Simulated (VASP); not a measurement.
# CoSi2 in VASP: notebook, part 2 of 2

VASP 6.6.1. Earlier steps stand in the parts before.

**4. Single point, PBE**

This run uses another cell than the first one, of 12.83 Å³/atom.

The input, INCAR:

```
PREC = Accurate
ENCUT = 520
EDIFF = 1E-6
ISMEAR = 0
SIGMA = 0.1
LREAL = F
LASPH = T
NELM = 60
ALGO = Normal
ISIF = 2
LWAVE = F
LCHARG = F
GGA = PE
NBANDS = 26
```

The input, KPOINTS:

```
Automatic mesh
0
Gamma
  10 10 8
```

The input, POSCAR:

```
CoSi2
1.0
    2.6799390604      2.6799390604      0.0000000000
   -2.6799390604      2.6799390604      0.0000000000
    0.0000000000      0.0000000000      5.3598781208
Co Si
2 4
Direct
    0.0000000000      0.0000000000      0.0000000000
    0.5000000000      0.5000000000      0.5000000000
    0.0000000000      0.5000000000      0.7500000000
    0.5000000000      0.0000000000      0.7500000000
    0.5000000000      0.0000000000      0.2500000000
    0.0000000000      0.5000000000      0.2500000000
```

Potentials or basis: VASP PAW PBE potentials, release 64 (Co, Si).

The run is started by

```sh
> cat potpaw_PBE.64/Co/POTCAR potpaw_PBE.64/Si/POTCAR > POTCAR
> mpirun -np 1 vasp_std > vasp.out
```

OUTCAR:

```text
PREC = Accurate
   ENCUT = 520
   EDIFF = 1E-6
   ISMEAR = 0
   LREAL = F
   LASPH = T
   NELM = 60
   ISIF = 2
   GGA = PE

 ion  position               nearest neighbor table
   1  0.000  0.000  0.000-   3 2.32   4 2.32   5 2.32   6 2.32   3 2.32   6 2.32   4 2.32   5 2.32

   2  0.500  0.500  0.500-   3 2.32   4 2.32   5 2.32   6 2.32   4 2.32   5 2.32   3 2.32   6 2.32

   3  0.000  0.500  0.750-   1 2.32   2 2.32   1 2.32   2 2.32   6 2.68   4 2.68   4 2.68   6 2.68
                             4 2.68   4 2.68
   4  0.500  0.000  0.750-   1 2.32   2 2.32   2 2.32   1 2.32   5 2.68   3 2.68   3 2.68   5 2.68
                             3 2.68   3 2.68
   5  0.500  0.000  0.250-   1 2.32   2 2.32   2 2.32   1 2.32   4 2.68   4 2.68   6 2.68   6 2.68
                             6 2.68   6 2.68
   6  0.000  0.500  0.250-   1 2.32   2 2.32   1 2.32   2 2.32   3 2.68   3 2.68   5 2.68   5 2.68
                             5 2.68   5 2.68

  LATTYP: Found a simple tetragonal cell.
 ALAT       =     3.7900061656
 C/A-ratio  =     1.4142135624

  Lattice vectors:

 A1 = (   2.6799390604,   2.6799390604,   0.0000000000)
 A2 = (  -2.6799390604,   2.6799390604,   0.0000000000)
 A3 = (   0.0000000000,   0.0000000000,   5.3598781208)

Analysis of symmetry for initial positions (statically):
=====================================================================
 Subroutine PRICEL returns following result:

  LATTYP: Found a face centered cubic cell.
 ALAT       =     5.3598781208

  Lattice vectors:

 A1 = (   0.0000000000,  -2.6799390604,  -2.6799390604)
 A2 = (   2.6799390604,   0.0000000000,  -2.6799390604)
 A3 = (   2.6799390604,  -2.6799390604,   0.0000000000)

   2 primitive cells build up your supercell.

 Routine SETGRP: Setting up the symmetry group for a
 simple tetragonal supercell.

 Subroutine GETGRP returns: Found 16 space group operations
 (whereof 16 operations were pure point group operations)
 out of a pool of 16 trial point group operations.

[... 148 lines left out ...]
  Fermi-wavevector in a.u.,A,eV,Ry     =   1.246684  2.355890 21.146444  1.554220
  Thomas-Fermi vector in A             =   2.380850
   LORBIT       =      0    0 simple, 1 ext, 2 COOP (PROOUT), +10 PAW based schemes
   GGA     = PE    functional components
   LHFCALC =     F    Hartree Fock is set to
   AEXX    =    0.0000 exact exchange contribution
   IVDW    =     0    specifies the selected vdW correction
   LEPSILON=     F    determine dielectric tensor
   LRPA    =     F    only Hartree local field effects (RPA)
 non-spin polarized calculation
 Gauss-broadening in eV      SIGMA  =   0.10
  energy-cutoff  :      520.00
  volume of cell :       76.99
 maximum number of plane-waves:      2112
   NGX = 15   NGY = 15   NGZ = 19

 number of electron      33.9999995 magnetization

 Free energy of the ion-electron system (eV)
  ---------------------------------------------------
  ext. energy  EPLUGINS =         0.00000000
  ---------------------------------------------------
  free energy    TOTEN  =       -38.59835444 eV

  energy without entropy =      -38.58957053  energy(sigma->0) =      -38.59396248

 E-fermi :  10.0491     XC(G=0): -11.7362

 val. band max:       10.0433912464   @ k =   0.5000   0.0000   0.2500
 cond. band min:      10.0727368369   @ k =   0.1000   0.1000   0.3750
 fundamental gap:      0.0293455905
 Fermi energy:        10.0491052931

 k-point     1 :       0.0000    0.0000    0.0000
  band No.  band energies     occupation
      1      -3.0441      2.00000
      2       1.0181      2.00000
      3       2.8866      2.00000
      4       3.6354      2.00000
      5       5.9945      2.00000
      6       5.9974      2.00000
[... 685 lines left out ...]
     25      15.4269      0.00000
     26      15.9548      0.00000

 [... further k-points ...]

------------------------ aborting loop because EDIFF is reached ----------------------------------------

  FORCE on cell =-STRESS in cart. coord.  units (eV):
  Direction    XX          YY          ZZ          XY          YZ          ZX
  --------------------------------------------------------------------------------------
  -------------------------------------------------------------------------------------
  Total       -0.0989004     -0.0989004      0.0321164      0.0000000      0.0000000     -0.0000000
  in kB       -2.0581345     -2.0581345      0.6683475      0.0000000      0.0000000     -0.0000000
  external PRESSURE =      -1.1493072 kB  Pullay stress =       0.0000000 kB

 VOLUME and BASIS-vectors are now :
 -----------------------------------------------------------------------------
  energy-cutoff  :      520.00
  volume of cell :       76.99
      direct lattice vectors                 reciprocal lattice vectors
     2.679939060  2.679939060  0.000000000     0.186571407  0.186571407  0.000000000
    -2.679939060  2.679939060  0.000000000    -0.186571407  0.186571407  0.000000000
     0.000000000  0.000000000  5.359878121     0.000000000  0.000000000  0.186571407

 POSITION                                       TOTAL-FORCE (eV/Angst)
 -----------------------------------------------------------------------------------
      0.00000      0.00000      0.00000         0.000000      0.000000      0.000000
      0.00000      2.67994      2.67994         0.000000      0.000000     -0.000000
     -1.33997      1.33997      4.01991        -0.000000     -0.000000      0.000000
      1.33997      1.33997      4.01991        -0.000000     -0.000000     -0.000000
      1.33997      1.33997      1.33997        -0.000000     -0.000000      0.000000
     -1.33997      1.33997      1.33997        -0.000000     -0.000000      0.000000
 -----------------------------------------------------------------------------------
    total drift:                               -0.000000      0.000000      0.000000

  FREE ENERGIE OF THE ION-ELECTRON SYSTEM (eV)
  ---------------------------------------------------
  free  energy   TOTEN  =       -38.5983544432 eV

  energy  without entropy=      -38.5895705265  energy(sigma->0) =      -38.59396248
```

OSZICAR:

```text
N       E                     dE             d eps       ncg     rms          rms(c)
DAV:   1     0.191586502536E+03    0.19159E+03   -0.14093E+04  5468   0.132E+03
DAV:   2    -0.271687104178E+02   -0.21876E+03   -0.20465E+03  5496   0.289E+02
DAV:   3    -0.409761913847E+02   -0.13807E+02   -0.13183E+02  6808   0.839E+01
DAV:   4    -0.414171428136E+02   -0.44095E+00   -0.43791E+00  6864   0.142E+01
DAV:   5    -0.414336372733E+02   -0.16494E-01   -0.16479E-01  7588   0.278E+00    0.202E+01
DAV:   6    -0.486478902751E+02   -0.72143E+01   -0.58097E+01  6858   0.126E+02    0.253E+01
DAV:   7    -0.384990355840E+02    0.10149E+02   -0.26591E+01  6654   0.103E+02    0.544E+00
DAV:   8    -0.387218273434E+02   -0.22279E+00   -0.35110E+00  6500   0.990E+00    0.353E+00
DAV:   9    -0.385996927262E+02    0.12213E+00   -0.31488E-01  6842   0.894E+00    0.869E-01
DAV:  10    -0.385990263447E+02    0.66638E-03   -0.23955E-02  7420   0.140E+00    0.400E-01
DAV:  11    -0.385983234046E+02    0.70294E-03   -0.42544E-03  7028   0.102E+00    0.102E-01
DAV:  12    -0.385983748334E+02   -0.51429E-04   -0.52950E-04  6966   0.332E-01    0.543E-02
DAV:  13    -0.385983542583E+02    0.20575E-04   -0.72252E-05  8106   0.120E-01    0.244E-02
DAV:  14    -0.385983540512E+02    0.20704E-06   -0.13570E-05  8420   0.400E-02    0.685E-03
DAV:  15    -0.385983544432E+02   -0.39202E-06   -0.62601E-07  3464   0.643E-03
   1 F= -.38598354E+02 E0= -.38593962E+02  d E =-.878392E-02
```

Run time: 84 s. Hardware: 1 thread of AMD EPYC 9R45 (Zen 5), shared host; peak memory 0.27 GiB.

Results:

```yaml
Free_energy: -38.5984 eV
Pressure: -0.1 GPa
Band_gap_on_the_k_mesh: zero (bands 17 and 18 overlap by 3.04 eV)
```

Levels at points of the mesh, in eV from the Fermi level:
```
           k point  band 15  band 16  band 17  band 18  band 19  band 20
(0.00, 0.00, 0.00)    -1.32     0.75     1.57     2.94     3.41     3.42
(0.50, 0.00, 0.00)    -1.06    -1.06     0.29     0.29     2.50     2.50
(0.50, 0.50, 0.00)    -1.89    -1.89    -1.31    -1.31     1.58     1.58
(0.00, 0.00, 0.50)    -0.30    -0.30    -0.23    -0.23     1.40     1.40
(0.50, 0.00, 0.50)    -0.46    -0.46    -0.46    -0.46     2.70     2.70
(0.50, 0.50, 0.50)    -1.43    -1.43    -0.67    -0.67     3.63     3.63
```

**5. Single point, PBE (uniaxial strain along c: +1.5 %, then relaxed in part)**

The input, INCAR:

```
ALGO = Normal
EDIFF = 1E-7
ENCUT = 520
GGA = PE
ISIF = 2
ISMEAR = 0
LASPH = T
LCHARG = F
LREAL = F
LWAVE = F
NBANDS = 26
NELM = 80
PREC = Accurate
SIGMA = 0.1
```

The input, KPOINTS:

```
k-points
0
Gamma
  10 10 8
```

POSCAR, as its differences from that of step 4:

```diff
@@ -2,5 +2,5 @@
 1.0
-    2.6799390604      2.6799390604      0.0000000000
-   -2.6799390604      2.6799390604      0.0000000000
-    0.0000000000      0.0000000000      5.3598781208
+    2.6644246358      2.6644246358      0.0000000000
+   -2.6644246358      2.6644246358      0.0000000000
+    0.0000000000      0.0000000000      5.4402762926
 Co Si
```

Potentials or basis: VASP PAW PBE potentials, release 64 (Co, Si).

The run is started by

```sh
> cat potpaw_PBE.64/Co/POTCAR potpaw_PBE.64/Si/POTCAR > POTCAR
> mpirun -np 1 vasp_std > vasp.out
```

OUTCAR:

```text
EDIFF = 1E-7
   ENCUT = 520
   GGA = PE
   ISIF = 2
   ISMEAR = 0
   LASPH = T
   LREAL = F
   NELM = 80
   PREC = Accurate

 ion  position               nearest neighbor table
   1  0.000  0.000  0.000-   3 2.32   4 2.32   5 2.32   6 2.32   3 2.32   6 2.32   4 2.32   5 2.32

   2  0.500  0.500  0.500-   3 2.32   4 2.32   5 2.32   6 2.32   4 2.32   5 2.32   3 2.32   6 2.32

   3  0.000  0.500  0.750-   1 2.32   2 2.32   1 2.32   2 2.32   4 2.66   4 2.66   4 2.66   4 2.66
                             6 2.72   6 2.72
   4  0.500  0.000  0.750-   1 2.32   2 2.32   2 2.32   1 2.32   3 2.66   3 2.66   3 2.66   3 2.66
                             5 2.72   5 2.72
   5  0.500  0.000  0.250-   1 2.32   2 2.32   2 2.32   1 2.32   6 2.66   6 2.66   6 2.66   6 2.66
                             4 2.72   4 2.72
   6  0.000  0.500  0.250-   1 2.32   2 2.32   1 2.32   2 2.32   5 2.66   5 2.66   5 2.66   5 2.66
                             3 2.72   3 2.72

  LATTYP: Found a simple tetragonal cell.
 ALAT       =     3.7680654559
 C/A-ratio  =     1.4437849757

  Lattice vectors:

 A1 = (   2.6644246358,   2.6644246358,   0.0000000000)
 A2 = (  -2.6644246358,   2.6644246358,   0.0000000000)
 A3 = (   0.0000000000,   0.0000000000,   5.4402762926)

Analysis of symmetry for initial positions (statically):
=====================================================================
 Subroutine PRICEL returns following result:

  LATTYP: Found a body centered tetragonal cell.
 ALAT       =     3.7680654559
 C/A-ratio  =     1.4437849757

  Lattice vectors:

 A1 = (   2.6644246358,   0.0000000000,  -2.7201381463)
 A2 = (  -2.6644246358,   0.0000000000,  -2.7201381463)
 A3 = (   0.0000000000,   2.6644246358,   2.7201381463)

   2 primitive cells build up your supercell.

 Routine SETGRP: Setting up the symmetry group for a
 simple tetragonal supercell.

 Subroutine GETGRP returns: Found 16 space group operations
 (whereof 16 operations were pure point group operations)
 out of a pool of 16 trial point group operations.

The static configuration has the point symmetry D_4h.

Analysis of symmetry for dynamics (positions and initial velocities):
=====================================================================
 Subroutine PRICEL returns following result:

  LATTYP: Found a body centered tetragonal cell.
 ALAT       =     3.7680654559
 C/A-ratio  =     1.4437849757

  Lattice vectors:

 A1 = (   2.6644246358,   0.0000000000,  -2.7201381463)
 A2 = (  -2.6644246358,   0.0000000000,  -2.7201381463)
 A3 = (   0.0000000000,   2.6644246358,   2.7201381463)

   2 primitive cells build up your supercell.

 Routine SETGRP: Setting up the symmetry group for a
 simple tetragonal supercell.

 Subroutine GETGRP returns: Found 16 space group operations
 (whereof 16 operations were pure point group operations)
 out of a pool of 16 trial point group operations.

The dynamic configuration has the point symmetry D_4h.

 Subroutine INISYM returns: Found 16 space group operations
 (whereof 16 operations are pure point group operations),
 and found     2 'primitive' translations

[... 46 lines left out ...]
 Subroutine IBZKPT returns following result:
 ===========================================

 Found    105 irreducible k-points:

 Following reciprocal coordinates:
            Coordinates               Weight
  0.000000  0.000000  0.000000      1.000000
  0.100000  0.000000  0.000000      4.000000
  0.200000  0.000000  0.000000      4.000000
  0.300000  0.000000  0.000000      4.000000
  0.400000  0.000000  0.000000      4.000000
  0.500000  0.000000  0.000000      2.000000
[... 16 lines left out ...]
  0.100000  0.000000  0.125000      8.000000
  0.200000  0.000000  0.125000      8.000000
 [... further k-points ...]
   k-points           NKPTS =    105   k-points in BZ     NKDIM =    105   number of bands    NBANDS=     26
   number of dos      NEDOS =    301   number of ions     NIONS =      6
   total plane-waves  NPLWV =  31360
   dimension x,y,z NGX =    28 NGY =   28 NGZ =   40
   dimension x,y,z NGXF=    56 NGYF=   56 NGZF=   80
   ions per type =               2   4
   NGX,Y,Z   is equivalent  to a cutoff of  12.35, 12.35, 12.22 a.u.
   NGXF,Y,Z  is equivalent  to a cutoff of  24.71, 24.71, 24.45 a.u.
 SYSTEM =  unknown system
   PREC   = accura    normal or accurate (medium, high low for compatibility)
   ISTART =      0    job   : 0-new  1-cont  2-samecut
   ICHARG =      2    charge: 1-file 2-atom 10-const
   ISPIN  =      1    spin polarized calculation?
   LNONCOLLINEAR =      F non collinear calculations
   LSORBIT =      F    spin-orbit coupling
   LASPH  =      T    aspherical Exc in radial PAW
   ENCUT  =  520.0 eV  38.22 Ry    6.18 a.u.   7.01  7.01 10.12*2*pi/ulx,y,z
   NELM   =     80;   NELMIN=  2; NELMDL= -5     # of ELM steps
   EDIFF  = 0.1E-06   stopping-criterion for ELM
   LREAL  =      F    real-space projection
   EDIFFG = 0.1E-05   stopping-criterion for IOM
   NSW    =      0    number of steps for IOM
   IBRION =     -1    ionic relax: 0-MD 1-quasi-New 2-CG
   NFREE  =      0    steps in history (QN), initial steepest desc. (CG)
   ISIF   =      2    stress and relaxation
   ISYM   =      2    0-nonsym 1-usesym 2-fastsym
   POTIM  = 0.5000    time-step for ionic-motion
   TEBEG  =    0.0;   TEEND  =   0.0 temperature during run
   PSTRESS=    0.0 pullay stress
   NELECT =      34.0000    total number of electrons
   NUPDOWN=      -1.0000    fix difference up-down
   EMIN   =  10.00;   EMAX   =-10.00  energy-range for DOS
   EFERMI =   0.00;   METHOD = LEGACY
   ISMEAR =     0;   SIGMA  =   0.10  broadening in eV -4-tet -1-fermi 0-gaus
   EFERMI_NEDOS =   21; number of points for ismear=-14 and -15
   IALGO  =     38    algorithm
   IMIX   =      4    mixing-type and parameters
     AMIX     =   0.40;   BMIX     =  1.00
     AMIX_MAG =   1.60;   BMIX_MAG =  1.00
  volume/ion in A,a.u.               =      12.87        86.88
  Fermi-wavevector in a.u.,A,eV,Ry     =   1.245323  2.353318 21.100300  1.550828
  Thomas-Fermi vector in A             =   2.379550
   LORBIT       =      0    0 simple, 1 ext, 2 COOP (PROOUT), +10 PAW based schemes
   GGA     = PE    functional components
   LHFCALC =     F    Hartree Fock is set to
   AEXX    =    0.0000 exact exchange contribution
   IVDW    =     0    specifies the selected vdW correction
   LEPSILON=     F    determine dielectric tensor
   LRPA    =     F    only Hartree local field effects (RPA)
 non-spin polarized calculation
 Gauss-broadening in eV      SIGMA  =   0.10
  energy-cutoff  :      520.00
  volume of cell :       77.24
 maximum number of plane-waves:      2104
   NGX = 15   NGY = 15   NGZ = 21

 number of electron      33.9999998 magnetization

 Free energy of the ion-electron system (eV)
  ---------------------------------------------------
  ext. energy  EPLUGINS =         0.00000000
  ---------------------------------------------------
  free energy    TOTEN  =       -38.59290689 eV

  energy without entropy =      -38.58479286  energy(sigma->0) =      -38.58884987

 E-fermi :  10.0109     XC(G=0): -11.7213

 val. band max:        9.9219263522   @ k =   0.3000   0.3000   0.2500
 cond. band min:      10.0162623041   @ k =   0.5000   0.1000   0.1250
 fundamental gap:      0.0943359519
 Fermi energy:        10.0109361334

 k-point     1 :       0.0000    0.0000    0.0000
  band No.  band energies     occupation
      1      -3.0649      2.00000
      2       0.7803      2.00000
      3       2.8575      2.00000
      4       3.7729      2.00000
      5       5.9356      2.00000
      6       5.9356      2.00000
[... 685 lines left out ...]
     25      15.4139      0.00000
     26      15.9377      0.00000

 [... further k-points ...]

------------------------ aborting loop because EDIFF is reached ----------------------------------------

  FORCE on cell =-STRESS in cart. coord.  units (eV):
  Direction    XX          YY          ZZ          XY          YZ          ZX
  --------------------------------------------------------------------------------------
  -------------------------------------------------------------------------------------
  Total       -0.0710147     -0.0710147     -0.9015053      0.0000000      0.0000000      0.0000000
  in kB       -1.4729932     -1.4729932    -18.6991148      0.0000000      0.0000000      0.0000000
  external PRESSURE =      -7.2150337 kB  Pullay stress =       0.0000000 kB

 VOLUME and BASIS-vectors are now :
 -----------------------------------------------------------------------------
  energy-cutoff  :      520.00
  volume of cell :       77.24
      direct lattice vectors                 reciprocal lattice vectors
     2.664424636  2.664424636  0.000000000     0.187657775  0.187657775  0.000000000
    -2.664424636  2.664424636  0.000000000    -0.187657775  0.187657775  0.000000000
     0.000000000  0.000000000  5.440276293     0.000000000  0.000000000  0.183814194

 POSITION                                       TOTAL-FORCE (eV/Angst)
 -----------------------------------------------------------------------------------
      0.00000      0.00000      0.00000         0.000000     -0.000000     -0.000000
      0.00000      2.66442      2.72014         0.000000      0.000000      0.000000
     -1.33221      1.33221      4.08021        -0.000000     -0.000000     -0.000000
      1.33221      1.33221      4.08021        -0.000000     -0.000000     -0.000000
      1.33221      1.33221      1.36007        -0.000000     -0.000000     -0.000000
     -1.33221      1.33221      1.36007        -0.000000      0.000000      0.000000
 -----------------------------------------------------------------------------------
    total drift:                               -0.000000      0.000000      0.000000

  FREE ENERGIE OF THE ION-ELECTRON SYSTEM (eV)
  ---------------------------------------------------
  free  energy   TOTEN  =       -38.5929068859 eV

  energy  without entropy=      -38.5847928625  energy(sigma->0) =      -38.58884987
```

stdout:

```text
POSCAR found type information on POSCAR CoSi
 POSCAR found :  2 types and       6 ions
 scaLAPACK will be used
 LDA part: xc-table for (Slater+PW92), standard interpolation
 POSCAR, INCAR and KPOINTS ok, starting setup
 FFT: planning ... GRIDC
 FFT: planning ... GRID_SOFT
 FFT: planning ... GRID
 WAVECAR not read
 entering main loop
```

Run time: 94 s. Hardware: 1 thread of AMD EPYC 9R45 (Zen 5), shared host; peak memory 0.27 GiB.

What came out:

```
Free energy            : -38.5929 eV
Pressure               : -0.7 GPa
Band gap on the k mesh : zero (bands 17 and 18 overlap by 3.09 eV)
```

Stress tensor (GPa, compression positive):
```
-0.15  0.00  0.00
 0.00 -0.15  0.00
 0.00  0.00 -1.87
```

Caveat: the cell differs from its parent crystal (uniaxial strain along c: +1.5 %, then relaxed in part). Spin polarisation is off, so any magnetic state and its effect on volume and gap are missing.

**6. Summary**

```tsv
cell	gap on the mesh (eV)	pressure (GPa)
a = 3.804, b = 3.804, c = 5.279 Å, 6 atoms	none	1.3
a = 3.811, b = 3.811, c = 5.279 Å, 6 atoms	none	0.7
a = 3.790, b = 3.790, c = 5.360 Å, 6 atoms	none	-0.1
a = 3.768, b = 3.768, c = 5.440 Å, 6 atoms	none	-0.7
```

Alike in all rows: task single point; level PBE; potentials or basis VASP PAW PBE potentials, release 64 (Co, Si); no spin polarisation; k mesh 10 × 10 × 8; cutoff (eV) 520; smearing gaussian 0.1 eV.

Total energies depend on the potentials used, so only differences within one code and one set of settings carry meaning.

The gap in the log of VASP goes by the Fermi energy; the results here count the filled bands.